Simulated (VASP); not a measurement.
# TiGe4Pd2 (P-62m) in VASP: single point with PBE

Aim: the single point of TiGe4Pd2 with PBE.

Everything below comes from runs of VASP 6.6.1. Logs are shortened: lines on timing, memory, paths and dates and some standing lists are left out, and cuts for length are marked.

### 1 The cell of the first run

It takes space group P-62m (No. 189, hexagonal). Conventional cell: a = 7.248 Å, b = 7.248 Å, c = 4.968 Å, α = 90.00°, β = 90.00°, γ = 120.00°. Within 3.3 Å of Ti (site symmetry -62m) lie 5 Ge at 2.48 to 2.50 Å. Ge (site symmetry m2m) has 2 Pd at 2.38 Å and 1 Ti at 2.50 Å within 3.1 Å. Ge (site symmetry -62m) has 2 Ti at 2.48 Å within 3.3 Å. Within 3.1 Å of Pd (site symmetry -6) lie 3 Ge at 2.38 Å.

The cell was generated, and may not be a known phase.

### 2 Single point, PBE

INCAR

```
SYSTEM = TiGe4Pd2
ALGO = Normal
EDIFF = 1E-6
ENCUT = 500
GGA = PE
GGA_COMPAT = .False.
ISIF = 2
ISMEAR = 0
LASPH = .True.
LCHARG = .False.
LREAL = .False.
LWAVE = .False.
NBANDS = 53
NELM = 120
PREC = Accurate
SIGMA = 0.2
```

KPOINTS

```
k-points
0
Gamma
  3 3 4
  0 0 0
```

POSCAR

```
TiGe4Pd2
1.0
    7.2476625118      0.0000000033      0.0000000000
   -3.6238312588      6.2766598516      0.0000000000
    0.0000000000      0.0000000000      4.9681589970
Ti Ge Pd
1 4 2
Direct
    0.0000000000      0.0000000000      0.5000000000
    0.3448436874      0.0000000000      0.5000000000
    0.0000000000      0.3448436874      0.5000000000
    0.6551563126      0.6551563126      0.5000000000
    0.0000000000      0.0000000000      0.0000000000
    0.3333333333      0.6666666667      0.5000000000
    0.6666666667      0.3333333333      0.5000000000
```

Potentials or basis: VASP PAW PBE potentials, release 64 (Ti_sv, Ge_d, Pd).

The run is started by

```console
$ cat potpaw_PBE.64/Ti_sv/POTCAR potpaw_PBE.64/Ge_d/POTCAR potpaw_PBE.64/Pd/POTCAR > POTCAR
$ mpirun -np 1 vasp_std > vasp.out
```

OUTCAR:

```text
SYSTEM = TiGe4Pd2
   EDIFF = 1E-6
   ENCUT = 500
   GGA = PE
   ISIF = 2
   ISMEAR = 0
   LASPH = .True.
   LREAL = .False.
   NELM = 120
   PREC = Accurate

 ion  position               nearest neighbor table
   1  0.000  0.000  0.500-   5 2.48   5 2.48   4 2.50   3 2.50   2 2.50
   2  0.345  0.000  0.500-   6 2.38   7 2.38   1 2.50
   3  0.000  0.345  0.500-   7 2.38   6 2.38   1 2.50
   4  0.655  0.655  0.500-   7 2.38   6 2.38   1 2.50
   5  0.000  0.000  0.000-   1 2.48   1 2.48
   6  0.333  0.667  0.500-   2 2.38   3 2.38   4 2.38
   7  0.667  0.333  0.500-   3 2.38   2 2.38   4 2.38

  LATTYP: Found a hexagonal cell.
 ALAT       =     7.2476625118
 C/A-ratio  =     0.6854843184

  Lattice vectors:

 A1 = (   7.2476625118,   0.0000000033,   0.0000000000)
 A2 = (  -3.6238312588,   6.2766598516,   0.0000000000)
 A3 = (   0.0000000000,   0.0000000000,   4.9681589970)

Analysis of symmetry for initial positions (statically):
=====================================================================
 Subroutine PRICEL returns:
 Original cell was already a primitive cell.

 Routine SETGRP: Setting up the symmetry group for a
 hexagonal supercell.

 Subroutine GETGRP returns: Found 12 space group operations
 (whereof 12 operations were pure point group operations)
 out of a pool of 24 trial point group operations.

The static configuration has the point symmetry D_3h.

Analysis of symmetry for dynamics (positions and initial velocities):
=====================================================================
 Subroutine PRICEL returns:
 Original cell was already a primitive cell.

 Routine SETGRP: Setting up the symmetry group for a
 hexagonal supercell.

 Subroutine GETGRP returns: Found 12 space group operations
 (whereof 12 operations were pure point group operations)
 out of a pool of 24 trial point group operations.

The dynamic configuration has the point symmetry D_3h.

 Subroutine INISYM returns: Found 12 space group operations
 (whereof 12 operations are pure point group operations),
 and found     1 'primitive' translations

----------------------------------------------------------------------------------------

                                     Primitive cell

  volume of cell :     226.0071

  direct lattice vectors                    reciprocal lattice vectors
     7.247662512  0.000000003  0.000000000     0.137975519  0.079660203  0.000000000
    -3.623831259  6.276659852  0.000000000    -0.000000000  0.159320407  0.000000000
     0.000000000  0.000000000  4.968158997     0.000000000  0.000000000  0.201281803

  length of vectors
     7.247662512  7.247662512  4.968158997     0.159320407  0.159320407  0.201281803

  position of ions in fractional coordinates (direct lattice)
     0.000000000  0.000000000  0.500000000
     0.344843687  1.000000000  0.500000000
     0.000000000  0.344843687  0.500000000
     0.655156313  0.655156313  0.500000000
     0.000000000  0.000000000  0.000000000
     0.333333333  0.666666667  0.500000000
     0.666666667  0.333333333  0.500000000

  ion indices of the primitive-cell ions
   primitive index   ion index
                 1           1
                 2           2
                 3           3
                 4           4
                 5           5
                 6           6
                 7           7

----------------------------------------------------------------------------------------

 KPOINTS: k-points

Automatic generation of k-mesh.
 Grid dimensions read from file:
 generate k-points for:    3    3    4

 Generating k-lattice:

  Cartesian coordinates                     Fractional coordinates (reciprocal lattice)
     0.045991840  0.026553401  0.000000000     0.333333333  0.000000000  0.000000000
    -0.000000000  0.053106802  0.000000000    -0.000000000  0.333333333  0.000000000
     0.000000000  0.000000000  0.050320451     0.000000000  0.000000000  0.250000000

  Length of vectors
     0.053106802  0.053106802  0.050320451

  Shift w.r.t. Gamma in fractional coordinates (k-lattice)
     0.000000000  0.000000000  0.000000000

 Subroutine IBZKPT returns following result:
 ===========================================

 Found      9 irreducible k-points:

 Following reciprocal coordinates:
            Coordinates               Weight
  0.000000  0.000000  0.000000      1.000000
  0.333333 -0.000000  0.000000      6.000000
  0.333333  0.333333  0.000000      2.000000
  0.000000  0.000000  0.250000      2.000000
  0.333333 -0.000000  0.250000     12.000000
  0.333333  0.333333  0.250000      4.000000
  0.000000  0.000000  0.500000      1.000000
  0.333333 -0.000000  0.500000      6.000000
  0.333333  0.333333  0.500000      2.000000
   k-points           NKPTS =      9   k-points in BZ     NKDIM =      9   number of bands    NBANDS=     53
   number of dos      NEDOS =    301   number of ions     NIONS =      7
   total plane-waves  NPLWV = 104976
   dimension x,y,z NGX =    54 NGY =   54 NGZ =   36
   dimension x,y,z NGXF=   108 NGYF=  108 NGZF=   72
   ions per type =               1   4   2
   NGX,Y,Z   is equivalent  to a cutoff of  12.39, 12.39, 12.05 a.u.
   NGXF,Y,Z  is equivalent  to a cutoff of  24.77, 24.77, 24.09 a.u.
 SYSTEM =  TiGe4Pd2
   PREC   = accura    normal or accurate (medium, high low for compatibility)
   ISTART =      0    job   : 0-new  1-cont  2-samecut
   ICHARG =      2    charge: 1-file 2-atom 10-const
   ISPIN  =      1    spin polarized calculation?
   LNONCOLLINEAR =      F non collinear calculations
   LSORBIT =      F    spin-orbit coupling
   LASPH  =      T    aspherical Exc in radial PAW
   ENCUT  =  500.0 eV  36.75 Ry    6.06 a.u.  13.21 13.21  9.06*2*pi/ulx,y,z
   NELM   =    120;   NELMIN=  2; NELMDL= -5     # of ELM steps
   EDIFF  = 0.1E-05   stopping-criterion for ELM
   LREAL  =      F    real-space projection
   EDIFFG = 0.1E-04   stopping-criterion for IOM
   NSW    =      0    number of steps for IOM
   IBRION =     -1    ionic relax: 0-MD 1-quasi-New 2-CG
   NFREE  =      0    steps in history (QN), initial steepest desc. (CG)
   ISIF   =      2    stress and relaxation
   ISYM   =      2    0-nonsym 1-usesym 2-fastsym
   POTIM  = 0.5000    time-step for ionic-motion
   TEBEG  =    0.0;   TEEND  =   0.0 temperature during run
   PSTRESS=    0.0 pullay stress
   NELECT =      88.0000    total number of electrons
   NUPDOWN=      -1.0000    fix difference up-down
   EMIN   =  10.00;   EMAX   =-10.00  energy-range for DOS
   EFERMI =   0.00;   METHOD = LEGACY
   ISMEAR =     0;   SIGMA  =   0.20  broadening in eV -4-tet -1-fermi 0-gaus
   EFERMI_NEDOS =   21; number of points for ismear=-14 and -15
   IALGO  =     38    algorithm
   IMIX   =      4    mixing-type and parameters
     AMIX     =   0.40;   BMIX     =  1.00
     AMIX_MAG =   1.60;   BMIX_MAG =  1.00
  volume/ion in A,a.u.               =      32.29       217.88
  Fermi-wavevector in a.u.,A,eV,Ry     =   1.195442  2.259057 19.443823  1.429081
  Thomas-Fermi vector in A             =   2.331407
   LORBIT       =      0    0 simple, 1 ext, 2 COOP (PROOUT), +10 PAW based schemes
   GGA     = PE    functional components
   LHFCALC =     F    Hartree Fock is set to
   AEXX    =    0.0000 exact exchange contribution
   IVDW    =     0    specifies the selected vdW correction
   LEPSILON=     F    determine dielectric tensor
   LRPA    =     F    only Hartree local field effects (RPA)
 non-spin polarized calculation
 Gauss-broadening in eV      SIGMA  =   0.20
  energy-cutoff  :      500.00
  volume of cell :      226.01
 maximum number of plane-waves:      5769
 NGX is ok and might be reduce to    54

 number of electron      88.0000078 magnetization

 Free energy of the ion-electron system (eV)
  ---------------------------------------------------
  ext. energy  EPLUGINS =         0.00000000
  ---------------------------------------------------
  free energy    TOTEN  =       -32.67060454 eV

  energy without entropy =      -32.52295926  energy(sigma->0) =      -32.59678190

 E-fermi :   1.8822     XC(G=0):  -8.1439

 val. band max:        1.8696043251   @ k =   0.3333  -0.0000   0.2500
 cond. band min:       1.8968236347   @ k =   0.3333   0.3333   0.2500
 fundamental gap:      0.0272193096
 Fermi energy:         1.8821894799

 k-point     1 :       0.0000    0.0000    0.0000
  band No.  band energies     occupation
      1     -54.6728      2.00000
      2     -31.0570      2.00000
      3     -31.0570      2.00000
      4     -30.8244      2.00000
      5     -22.4762      2.00000
      6     -22.4709      2.00000
[... 45 lines left out ...]
     52       4.9499      0.00000
     53       4.9499      0.00000

 k-point     2 :       0.3333   -0.0000    0.0000
  band No.  band energies     occupation
      1     -54.6728      2.00000
      2     -31.0570      2.00000
      3     -31.0570      2.00000
      4     -30.8244      2.00000
      5     -22.4748      2.00000
      6     -22.4720      2.00000
[... 45 lines left out ...]
     52       4.7602      0.00000
     53       5.0811      0.00000

 k-point     3 :       0.3333    0.3333    0.0000
  band No.  band energies     occupation
      1     -54.6729      2.00000
      2     -31.0570      2.00000
      3     -31.0570      2.00000
      4     -30.8244      2.00000
      5     -22.4730      2.00000
      6     -22.4730      2.00000
[... 45 lines left out ...]
     52       5.0891      0.00000
     53       5.0921      0.00000

 k-point     4 :       0.0000    0.0000    0.2500
  band No.  band energies     occupation
      1     -54.6727      2.00000
      2     -31.0571      2.00000
      3     -31.0571      2.00000
      4     -30.8306      2.00000
      5     -22.4761      2.00000
      6     -22.4708      2.00000
[... 45 lines left out ...]
     52       4.6159      0.00000
     53       5.9864      0.00000

 k-point     5 :       0.3333   -0.0000    0.2500
  band No.  band energies     occupation
      1     -54.6727      2.00000
      2     -31.0571      2.00000
      3     -31.0571      2.00000
      4     -30.8307      2.00000
      5     -22.4747      2.00000
      6     -22.4719      2.00000
[... 45 lines left out ...]
     52       4.4786      0.00000
     53       5.1044      0.00000

 k-point     6 :       0.3333    0.3333    0.2500
  band No.  band energies     occupation
      1     -54.6727      2.00000
      2     -31.0571      2.00000
      3     -31.0571      2.00000
      4     -30.8307      2.00000
      5     -22.4729      2.00000
      6     -22.4729      2.00000
[... 45 lines left out ...]
     52       4.0582      0.00000
     53       5.2190      0.00000

 k-point     7 :       0.0000    0.0000    0.5000
  band No.  band energies     occupation
      1     -54.6726      2.00000
      2     -31.0573      2.00000
      3     -31.0573      2.00000
      4     -30.8369      2.00000
      5     -22.4760      2.00000
      6     -22.4707      2.00000
[... 45 lines left out ...]
     52       5.2304      0.00000
     53       5.7103      0.00000

 k-point     8 :       0.3333   -0.0000    0.5000
  band No.  band energies     occupation
      1     -54.6726      2.00000
      2     -31.0573      2.00000
      3     -31.0573      2.00000
      4     -30.8369      2.00000
      5     -22.4746      2.00000
      6     -22.4718      2.00000
[... 45 lines left out ...]
     52       5.1189      0.00000
     53       5.1280      0.00000

 k-point     9 :       0.3333    0.3333    0.5000
  band No.  band energies     occupation
      1     -54.6726      2.00000
      2     -31.0573      2.00000
      3     -31.0573      2.00000
      4     -30.8368      2.00000
      5     -22.4727      2.00000
      6     -22.4727      2.00000
[... 45 lines left out ...]
     52       4.4095      0.00000
     53       5.2394      0.00000

------------------------ aborting loop because EDIFF is reached ----------------------------------------

  FORCE on cell =-STRESS in cart. coord.  units (eV):
  Direction    XX          YY          ZZ          XY          YZ          ZX
  --------------------------------------------------------------------------------------
  -------------------------------------------------------------------------------------
  Total       -0.1684430     -0.1684430     -0.2625209      0.0000000      0.0000000      0.0000000
  in kB       -1.1941026     -1.1941026     -1.8610261      0.0000000      0.0000000      0.0000000
  external PRESSURE =      -1.4164104 kB  Pullay stress =       0.0000000 kB

 VOLUME and BASIS-vectors are now :
 -----------------------------------------------------------------------------
  energy-cutoff  :      500.00
  volume of cell :      226.01
      direct lattice vectors                 reciprocal lattice vectors
     7.247662512  0.000000003  0.000000000     0.137975519  0.079660203  0.000000000
    -3.623831259  6.276659852  0.000000000    -0.000000000  0.159320407  0.000000000
     0.000000000  0.000000000  4.968158997     0.000000000  0.000000000  0.201281803

 POSITION                                       TOTAL-FORCE (eV/Angst)
 -----------------------------------------------------------------------------------
      0.00000      0.00000      2.48408         0.000000     -0.000000     -0.000000
      2.49931      0.00000      2.48408        -0.009515     -0.000000     -0.000000
     -1.24966      2.16447      2.48408         0.004758     -0.008240      0.000000
      2.37418      4.11219      2.48408         0.004758      0.008240     -0.000000
      0.00000      0.00000      0.00000         0.000000      0.000000     -0.000000
     -0.00000      4.18444      2.48408         0.000000      0.000000     -0.000000
      3.62383      2.09222      2.48408         0.000000     -0.000000     -0.000000
 -----------------------------------------------------------------------------------
    total drift:                                0.000000      0.000001     -0.000002

  FREE ENERGIE OF THE ION-ELECTRON SYSTEM (eV)
  ---------------------------------------------------
  free  energy   TOTEN  =       -32.6706045403 eV

  energy  without entropy=      -32.5229592613  energy(sigma->0) =      -32.59678190
```

Wall time 3.8 min (1 thread of Intel Xeon 8481C, shared host); peak memory 0.36 GiB.

What came out:

```
Free energy            : -32.6706 eV
Pressure               : -0.1 GPa
Largest force          : 0.010 eV/Å
Band gap on the k mesh : zero (bands 44 and 45 overlap by 1.10 eV)
```

Forces in eV/Å, atoms in the order of the input:
```
Ti   0.000  0.000  0.000
Ge  -0.010  0.000  0.000
Ge   0.005 -0.008  0.000
Ge   0.005  0.008  0.000
Ge   0.000  0.000  0.000
Pd   0.000  0.000  0.000
Pd   0.000  0.000  0.000
```

The gap in the log of VASP goes by the Fermi energy; the results here count the filled bands.